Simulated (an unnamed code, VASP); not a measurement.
**Two plane-wave programs on SnHSeS**

Contents of INCAR:

```
PREC = Accurate
ENCUT = 400
EDIFF = 1E-6
ISMEAR = 0
SIGMA = 0.05
LREAL = F
LASPH = T
NELM = 200
ALGO = Normal
ISIF = 2
LWAVE = F
LCHARG = F
ISPIN = 2
MAGMOM = 0 0 0 1
LORBIT = 11
LDIPOL = T
IDIPOL = 3
DIPOL = 0.5 0.5 0.313
GGA = PE
IVDW = 12
NBANDS = 26
GGA_COMPAT = F
NELMDL = -8
```

Contents of KPOINTS:

```
Automatic mesh
0
Gamma
  9 9 1
```

POSCAR

```
SnHSeS
1.0
    3.6702597540      0.0000000000      0.0000000000
   -1.8351298770      3.1785381854      0.0000000000
    0.0000000000      0.0000000000     20.3330043968
Sn S Se H
1 1 1 1
Direct
    0.0000000000      0.0000000000      0.2826327887
    0.3333333333      0.6666666667      0.3606453947
    0.3333333333      0.6666666667      0.1967244939
    0.8888888889      0.1111111111      0.4127773856
```

Input for the unnamed code:

```yaml
crystal:
  lattice:
    - [3.670259754, 0.0, 0.0]
    - [-1.835129877, 3.1785381854, 0.0]
    - [0.0, 0.0, 20.3330043968]
  atoms:
    - { symbol: Sn, position: [0.0, 0.0, 0.2826327887] }
    - { symbol: S, position: [0.3333333333, 0.6666666667, 0.3606453947] }
    - { symbol: Se, position: [0.3333333333, 0.6666666667, 0.1967244939] }
    - { symbol: H, position: [0.8888888889, 0.1111111111, 0.4127773856], spin: 1.0 }
basis:
  ecutwfc: 420
kpoints:
  mp_grid: { grid: [9, 9, 1] }
hamiltonian:
  xc: pbe
  dispersion: d3bj
scf:
  occupations: { method: gaussian, width: 0.05 }
output:
  forces: true
  eigenvalues: true
  populations: true
magnetization:
  spin_polarized: true
efield:
  axis: 3
  dipole_correction: true
  ramp_width: 0.04
```

Alike in both runs: task single point; functional PBE; dispersion D3(BJ); k mesh 9 × 9 × 1; occupations gaussian, width 0.05 eV; collinear spin.

```csv
,VASP,unnamed code
version,VASP 6.6.1,unnamed code
potentials or method,"VASP PAW PBE potentials, release 64 (Sn_d, S, Se, H)","scalar-relativistic, plane waves, PAW"
plane-wave cutoff (eV),400,420
valence electrons in the cell,27,37
```

VASP gave:

- gap on the k mesh at the Fermi level (eV): none
- rms of the force components (eV/Å): 0.903
- net moment per atom (μB): 0.00

Q: What did the unnamed code give for the same quantities?

A: gap on the k mesh at the Fermi level (eV): none; rms of the force components (eV/Å): 0.902; net moment per atom (μB): 0.00.

Atom by atom the forces differ by 0.004 eV/Å (rms over components). A gap of «none» marks a metal or a gap that the smearing closes. VASP's potentials hold 27 valence electrons a cell and the unnamed code's 37, so a difference there can come from the potentials and not from the codes. The unnamed code's warnings: seeded moment not kept.

Run times:

|  | unnamed code | VASP |
| --- | --- | --- |
| wall time | 50 s | not given |
| run on | 1 thread | 1 core |
| processor | Arm Neoverse V2 | virtual AMD Turin |
| launch command | `dft run input.yaml --threads 1 --pin off --max-ram 3072MiB --backend cpu --events-out ev --progress --plain --runs-dir out` | `mpirun -np 1 vasp_std > vasp.out` |

Each time is that of a single run on a shared host, so it is rough. A run may also have computed things that aren't shown. The unnamed code was a development build. These times show the scale of the cost.
